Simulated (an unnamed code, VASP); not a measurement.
## Sb: VASP beside the unnamed code

```
Sb
1.0
     2.14341    1.23750    3.73148
    -2.14341    1.23750    3.73148
     0.00000   -2.47499    3.73148
Sb
2
Direct
  0.23364 0.23364 0.23364
  0.76636 0.76636 0.76636
```

Change from the starting cell: volume scaled by 0.99, PAW files.

Alike in both runs: task electric field gradients; functional LDA; k mesh 12 × 12 × 12; occupations fermi-dirac, width 0.03 eV; no spin polarisation.

|  | VASP | unnamed code |
| --- | --- | --- |
| version | VASP 6.6.1 | unnamed code |
| potentials or method | VASP PAW LDA potentials, release 64 (Sb) | PAW with the unnamed code's default frozen-core files, scalar-relativistic |
| plane-wave cutoff (eV) | 520 | 420 |
| valence electrons in the cell | 10 | 30 |

```csv
,VASP,unnamed code,unnamed code less VASP
pressure (GPa),0.0,-0.3,-0.30
"traceless stress, the component that is largest in VASP (GPa)",-0.42,-0.34,+0.080
rms of the force components (eV/Å),0.111,0.069,-0.0420
size of Vzz on the site where it differs most (V/Å²),43.0,46.7,+3.72
```

LDA's correlation is that of Perdew and Zunger in VASP and of Perdew and Wang (1992) in the unnamed code. Atom by atom the forces differ by 0.042 eV/Å (rms over components). VASP's potentials hold 10 valence electrons a cell and the unnamed code's 30, so a difference there can come from the potentials and not from the codes.

Neither program's run includes spin-orbit coupling.

Cost of the runs:

|  | VASP | unnamed code |
| --- | --- | --- |
| wall time | not given | 14 s |
| run on | 1 core | 1 thread |
| processor | Intel Xeon Platinum 8488C (Sapphire Rapids) | Arm Neoverse V2 |
| launch command | `mpirun -np 1 vasp_std > vasp.out` | `dft run input.yaml --threads 1 --pin off --max-ram 3072MiB --backend cpu --events-out ev --progress --plain --runs-dir out` |

Each time is that of a single run on a host shared with other jobs, which can slow it. A run may also have computed things that aren't shown. The unnamed code was a development build.
